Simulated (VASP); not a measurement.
# W (I4/mmm) in VASP: notebook

W is run at these levels: LDA; tasks: single point.

All numbers are computed with VASP 6.6.1; they aren't measurements. Logs are shortened: lines on timing, memory, paths and dates and some standing lists are left out, and cuts for length are marked.

## 1. The cell of the first run

The structure is tetragonal, space group I4/mmm (No. 139). Conventional cell: a = 3.025 Å, b = 3.025 Å, c = 3.482 Å, α = 90.00°, β = 90.00°, γ = 90.00°. Within 3.6 Å of W (site symmetry 4/mmm) lie 14 W at 2.76 to 3.48 Å.

## 2. Single point, LDA (15.93 Å³/atom)

Input file INCAR:

```
  PREC = Accurate
  ENCUT = 520
  EDIFF = 1E-6
  ISMEAR = 0
  SIGMA = 0.15
  LREAL = F
  LASPH = T
  NELM = 60
  ALGO = Fast
  ISIF = 2
  LWAVE = F
  LCHARG = T
  GGA = CA
  LELF = T
  LVHAR = T
  NBANDS = 13
```

Input file KPOINTS:

```
regular mesh
0
Gamma
  22 22 22
```

Input file POSCAR:

```
W
1.0
    0.0000000000      2.1389263107      1.7408721242
    2.1389263107      0.0000000000      1.7408721242
    2.1389263107      2.1389263107      0.0000000000
W
1
Direct
    0.0000000000      0.0000000000      0.0000000000
```

Potentials or basis: VASP PAW LDA potentials, release 64 (W_sv).

Launch:

```
cat potpaw_LDA.64/W_sv/POTCAR > POTCAR
mpirun -np 1 vasp_std > vasp.out
```

OUTCAR:

```text
PREC = Accurate
   ENCUT = 520
   EDIFF = 1E-6
   ISMEAR = 0
   LREAL = F
   LASPH = T
   NELM = 60
   ISIF = 2
   GGA = CA

 ion  position               nearest neighbor table
   1  0.000  0.000  0.000-

  LATTYP: Found a body centered tetragonal cell.
 ALAT       =     3.0248985975
 C/A-ratio  =     1.1510284184

  Lattice vectors:

 A1 = (   0.0000000000,  -2.1389263107,  -1.7408721242)
 A2 = (   0.0000000000,   2.1389263107,  -1.7408721242)
 A3 = (   2.1389263107,   0.0000000000,   1.7408721242)

Analysis of symmetry for initial positions (statically):
=====================================================================
 Subroutine PRICEL returns:
 Original cell was already a primitive cell.

 Routine SETGRP: Setting up the symmetry group for a
 body centered tetragonal supercell.

 Subroutine GETGRP returns: Found 16 space group operations
 (whereof 16 operations were pure point group operations)
 out of a pool of 16 trial point group operations.

The static configuration has the point symmetry D_4h.

Analysis of symmetry for dynamics (positions and initial velocities):
=====================================================================
 Subroutine PRICEL returns:
 Original cell was already a primitive cell.

 Routine SETGRP: Setting up the symmetry group for a
 body centered tetragonal supercell.

 Subroutine GETGRP returns: Found 16 space group operations
 (whereof 16 operations were pure point group operations)
 out of a pool of 16 trial point group operations.

The dynamic configuration has the point symmetry D_4h.

 Subroutine INISYM returns: Found 16 space group operations
 (whereof 16 operations are pure point group operations),
 and found     1 'primitive' translations

----------------------------------------------------------------------------------------

                                     Primitive cell

  volume of cell :      15.9290

  direct lattice vectors                    reciprocal lattice vectors
     0.000000000  2.138926311  1.740872124    -0.233762144  0.233762144  0.287212365
     2.138926311  0.000000000  1.740872124     0.233762144 -0.233762144  0.287212365
     2.138926311  2.138926311  0.000000000     0.233762144  0.233762144 -0.287212365

  length of vectors
     2.757832757  2.757832757  3.024898598     0.437927417  0.437927417  0.437927417

  position of ions in fractional coordinates (direct lattice)
     0.000000000  0.000000000  0.000000000

  ion indices of the primitive-cell ions
   primitive index   ion index
                 1           1

----------------------------------------------------------------------------------------

 KPOINTS: regular mesh

Automatic generation of k-mesh.
 Grid dimensions read from file:
 generate k-points for:   22   22   22

 Generating k-lattice:

  Cartesian coordinates                     Fractional coordinates (reciprocal lattice)
    -0.010625552  0.010625552  0.013055108     0.045454545  0.000000000  0.000000000
     0.010625552 -0.010625552  0.013055108     0.000000000  0.045454545  0.000000000
     0.010625552  0.010625552 -0.013055108    -0.000000000 -0.000000000  0.045454545

  Length of vectors
     0.019905792  0.019905792  0.019905792

  Shift w.r.t. Gamma in fractional coordinates (k-lattice)
     0.000000000  0.000000000  0.000000000

 Subroutine IBZKPT returns following result:
 ===========================================

 Found    834 irreducible k-points:

 Following reciprocal coordinates:
            Coordinates               Weight
  0.000000  0.000000  0.000000      1.000000
  0.045455 -0.000000  0.000000      8.000000
  0.090909 -0.000000  0.000000      8.000000
  0.136364  0.000000  0.000000      8.000000
  0.181818  0.000000  0.000000      8.000000
  0.227273  0.000000  0.000000      8.000000
[... 16 lines left out ...]
  0.500000  0.045455  0.000000      8.000000
 -0.454545  0.045455  0.000000      8.000000
 [... further k-points ...]
   k-points           NKPTS =    834   k-points in BZ     NKDIM =    834   number of bands    NBANDS=     13
   number of dos      NEDOS =    301   number of ions     NIONS =      1
   total plane-waves  NPLWV =  13824
   dimension x,y,z NGX =    24 NGY =   24 NGZ =   24
   dimension x,y,z NGXF=    48 NGYF=   48 NGZF=   48
   ions per type =               1
   NGX,Y,Z   is equivalent  to a cutoff of  14.47, 14.47, 13.19 a.u.
   NGXF,Y,Z  is equivalent  to a cutoff of  28.94, 28.94, 26.38 a.u.
 SYSTEM =  unknown system
   PREC   = accura    normal or accurate (medium, high low for compatibility)
   ISTART =      0    job   : 0-new  1-cont  2-samecut
   ICHARG =      2    charge: 1-file 2-atom 10-const
   ISPIN  =      1    spin polarized calculation?
   LNONCOLLINEAR =      F non collinear calculations
   LSORBIT =      F    spin-orbit coupling
   LASPH  =      T    aspherical Exc in radial PAW
   ENCUT  =  520.0 eV  38.22 Ry    6.18 a.u.   5.13  5.13  5.62*2*pi/ulx,y,z
   NELM   =     60;   NELMIN=  2; NELMDL= -5     # of ELM steps
   EDIFF  = 0.1E-05   stopping-criterion for ELM
   LREAL  =      F    real-space projection
   EDIFFG = 0.1E-04   stopping-criterion for IOM
   NSW    =      0    number of steps for IOM
   IBRION =     -1    ionic relax: 0-MD 1-quasi-New 2-CG
   NFREE  =      0    steps in history (QN), initial steepest desc. (CG)
   ISIF   =      2    stress and relaxation
   ISYM   =      2    0-nonsym 1-usesym 2-fastsym
   POTIM  = 0.5000    time-step for ionic-motion
   TEBEG  =    0.0;   TEEND  =   0.0 temperature during run
   PSTRESS=    0.0 pullay stress
   NELECT =      14.0000    total number of electrons
   NUPDOWN=      -1.0000    fix difference up-down
   EMIN   =  10.00;   EMAX   =-10.00  energy-range for DOS
   EFERMI =   0.00;   METHOD = LEGACY
   ISMEAR =     0;   SIGMA  =   0.15  broadening in eV -4-tet -1-fermi 0-gaus
   EFERMI_NEDOS =   21; number of points for ismear=-14 and -15
   IALGO  =     68    algorithm
   IMIX   =      4    mixing-type and parameters
     AMIX     =   0.40;   BMIX     =  1.00
     AMIX_MAG =   1.60;   BMIX_MAG =  1.00
  volume/ion in A,a.u.               =      15.93       107.49
  Fermi-wavevector in a.u.,A,eV,Ry     =   1.568151  2.963377 33.458073  2.459099
  Thomas-Fermi vector in A             =   2.670225
   LORBIT       =      0    0 simple, 1 ext, 2 COOP (PROOUT), +10 PAW based schemes
   GGA     = CA    functional components
   LHFCALC =     F    Hartree Fock is set to
   AEXX    =    0.0000 exact exchange contribution
   IVDW    =     0    specifies the selected vdW correction
   LEPSILON=     F    determine dielectric tensor
   LRPA    =     F    only Hartree local field effects (RPA)
 non-spin polarized calculation
 RMM-DIIS sequential band-by-band and
 Gauss-broadening in eV      SIGMA  =   0.15
  energy-cutoff  :      520.00
  volume of cell :       15.93
 maximum number of plane-waves:       442
 NGX is ok and might be reduce to    24

 number of electron      13.9999999 magnetization

 Free energy of the ion-electron system (eV)
  ---------------------------------------------------
  ext. energy  EPLUGINS =         0.00000000
  ---------------------------------------------------
  free energy    TOTEN  =       -13.92173875 eV

  energy without entropy =      -13.91423570  energy(sigma->0) =      -13.91798723

 E-fermi :  11.2170     XC(G=0): -13.7994

 val. band max:       11.2145854256   @ k =   0.3182   0.2273   0.0000
 cond. band min:      11.2184982670   @ k =  -0.1818   0.1818   0.0000
 fundamental gap:      0.0039128415
 Fermi energy:        11.2170171200

 k-point     1 :       0.0000    0.0000    0.0000
  band No.  band energies     occupation
      1     -62.4871      2.00000
      2     -26.3090      2.00000
      3     -26.3054      2.00000
      4     -26.3054      2.00000
      5       1.7263      2.00000
      6       9.6653      2.00000
      7       9.6653      2.00000
      8      11.2956      0.45870
      9      12.1005      0.00000
     10      14.2252      0.00000
     11      24.4081      0.00000
     12      26.8860      0.00000
     13      26.8860      0.00000

 k-point     2 :       0.0455   -0.0000    0.0000
  band No.  band energies     occupation
      1     -62.4845      2.00000
      2     -26.3357      2.00000
      3     -26.3126      2.00000
      4     -26.3076      2.00000
      5       1.8232      2.00000
      6       9.6572      2.00000
      7       9.6993      2.00000
      8      11.2939      0.46865
      9      12.0582      0.00000
     10      14.1721      0.00000
     11      24.5968      0.00000
     12      26.9648      0.00000
     13      27.0495      0.00000

 k-point     3 :       0.0909   -0.0000    0.0000
  band No.  band energies     occupation
      1     -62.4768      2.00000
      2     -26.4182      2.00000
      3     -26.3334      2.00000
      4     -26.3086      2.00000
      5       2.1065      2.00000
      6       9.6201      2.00000
      7       9.7654      2.00000
      8      11.3318      0.27933
      9      11.9621      0.00000
     10      14.0370      0.00000
     11      25.1017      0.00000
     12      27.1318      0.00000
     13      27.5305      0.00000

 k-point     4 :       0.1364    0.0000    0.0000
  band No.  band energies     occupation
      1     -62.4647      2.00000
      2     -26.5468      2.00000
      3     -26.3662      2.00000
      4     -26.3102      2.00000
      5       2.5529      2.00000
      6       9.5285      2.00000
      7       9.7691      2.00000
      8      11.5210      0.00415
      9      11.8852      0.00000
     10      13.8739      0.00000
     11      25.7056      0.00000
     12      27.2415      0.00000
     13      28.3031      0.00000

 k-point     5 :       0.1818    0.0000    0.0000
  band No.  band energies     occupation
      1     -62.4491      2.00000
      2     -26.7091      2.00000
      3     -26.4080      2.00000
      4     -26.3121      2.00000
      5       3.1199      2.00000
      6       9.3860      2.00000
      7       9.6471      2.00000
      8      11.8856      0.00000
      9      11.9449      0.00000
     10      13.7407      0.00000
     11      25.8496      0.00000
     12      27.4723      0.00000
     13      29.3323      0.00000
[... 257 lines left out ...]
 k-point    22 :       0.4545    0.0455    0.0000
  band No.  band energies     occupation
      1     -62.3577      2.00000
      2     -27.5713      2.00000
      3     -26.6518      2.00000
      4     -26.3391      2.00000
      5       5.1126      2.00000
      6       8.5752      2.00000
      7      11.1133      1.67177
      8      11.7843      0.00000
      9      14.8380      0.00000
     10      16.7372      0.00000
     11      22.0736      0.00000
     12      23.7510      0.00000
     13      29.0771      0.00000

 k-point    23 :       0.5000    0.0455    0.0000
  band No.  band energies     occupation
      1     -62.3545      2.00000
      2     -27.6010      2.00000
      3     -26.6574      2.00000
      4     -26.3436      2.00000
      5       5.1101      2.00000
      6       8.5273      2.00000
      7      11.1952      1.16318
      8      11.9875      0.00000
      9      15.0231      0.00000
     10      16.9340      0.00000
     11      21.8116      0.00000
     12      23.3906      0.00000
     13      28.7622      0.00000

 k-point    24 :      -0.4545    0.0455    0.0000
  band No.  band energies     occupation
      1     -62.3565      2.00000
      2     -27.5821      2.00000
      3     -26.6496      2.00000
      4     -26.3477      2.00000
      5       5.1143      2.00000
      6       8.5466      2.00000
      7      10.9330      1.99260
      8      12.1563      0.00000
      9      15.0103      0.00000
     10      16.6508      0.00000
     11      21.9882      0.00000
     12      23.4339      0.00000
     13      29.1792      0.00000

 [... further k-points ...]

------------------------ aborting loop because EDIFF is reached ----------------------------------------

  FORCE on cell =-STRESS in cart. coord.  units (eV):
  Direction    XX          YY          ZZ          XY          YZ          ZX
  --------------------------------------------------------------------------------------
  -------------------------------------------------------------------------------------
  Total        0.4145685      0.4145685     -2.6428217      0.0000000     -0.0000000      0.0000000
  in kB       41.6982986     41.6982986   -265.8213995      0.0000000     -0.0000000      0.0000000
  external PRESSURE =     -60.8082674 kB  Pullay stress =       0.0000000 kB

 VOLUME and BASIS-vectors are now :
 -----------------------------------------------------------------------------
  energy-cutoff  :      520.00
  volume of cell :       15.93
      direct lattice vectors                 reciprocal lattice vectors
     0.000000000  2.138926311  1.740872124    -0.233762144  0.233762144  0.287212365
     2.138926311  0.000000000  1.740872124     0.233762144 -0.233762144  0.287212365
     2.138926311  2.138926311  0.000000000     0.233762144  0.233762144 -0.287212365

 POSITION                                       TOTAL-FORCE (eV/Angst)
 -----------------------------------------------------------------------------------
      0.00000      0.00000      0.00000         0.000000     -0.000000      0.000000
 -----------------------------------------------------------------------------------
    total drift:                               -0.000000      0.000000     -0.000000

  FREE ENERGIE OF THE ION-ELECTRON SYSTEM (eV)
  ---------------------------------------------------
  free  energy   TOTEN  =       -13.9217387517 eV

  energy  without entropy=      -13.9142357035  energy(sigma->0) =      -13.91798723
```

It took 94 s on 1 thread of Intel Xeon Platinum 8488C (Sapphire Rapids), shared host; peak memory 0.27 GiB.

Results:

- Free energy: -13.9217 eV
- Pressure: -6.1 GPa
- Band gap on the k mesh: zero (bands 7 and 8 overlap by 5.68 eV)

Caveat: the stress differs along the axes, from -27 to 4 GPa; spin-orbit coupling is left out, which moves the levels of the heavy elements.

## 3. Single point, LDA (15.93 Å³/atom)

Input file INCAR:

```
SYSTEM = W
PREC = Accurate
ENCUT = 520
EDIFF = 1E-6
ISMEAR = 0
SIGMA = 0.15
LREAL = .False.
LASPH = .True.
NELM = 100
ALGO = Fast
ISIF = 2
LWAVE = .False.
LCHARG = .False.
NBANDS = 13
```

Input file KPOINTS:

```
Automatic mesh
0
Gamma
  22 22 22
  0 0 0
```

Input file POSCAR:

```
W
1.0
    0.0000000000      1.9296310244      2.1389959905
    1.9296310244      0.0000000000      2.1389959905
    1.9296310244      1.9296310244      0.0000000000
W
1
Direct
    0.0000000000      0.0000000000      0.0000000000
```

Potentials or basis: VASP PAW LDA potentials, release 64 (W_sv).

Launch:

```
cat potpaw_LDA.64/W_sv/POTCAR > POTCAR
mpirun -np 1 vasp_std > vasp.out
```

It took 83 s on 1 thread of Intel Xeon Platinum 8488C (Sapphire Rapids), shared host; peak memory 0.26 GiB.

Results (log left out):

| Quantity | Value |
| --- | --- |
| Free energy | -13.6794 eV |
| Pressure | -2.9 GPa |
| Band gap on the k mesh | zero (bands 7 and 8 overlap by 4.45 eV) |

Stress tensor (GPa, compression positive):
```
-6.45  0.00  0.00
 0.00 -6.45  0.00
 0.00  0.00  4.17
```

Levels at points of the mesh, in eV from the Fermi level:
| k point | band 5 | band 6 | band 7 | band 8 | band 9 | band 10 |
| --- | --- | --- | --- | --- | --- | --- |
| (0.00, 0.00, 0.00) | -9.26 | -1.75 | -0.27 | -0.27 | 1.16 | 3.42 |
| (0.50, 0.00, 0.00) | -5.94 | -1.80 | -0.29 | 0.71 | 4.58 | 5.31 |
| (0.50, 0.50, 0.00) | -5.96 | -4.77 | 1.84 | 5.13 | 5.64 | 5.64 |
| (0.50, 0.00, 0.50) | -5.88 | -4.92 | 3.87 | 4.60 | 4.80 | 6.70 |

Caveat: the stress differs along the axes, from -6 to 4 GPa; spin-orbit coupling is left out, which moves the levels of the heavy elements.

(Part 1 of 2 ends here.)
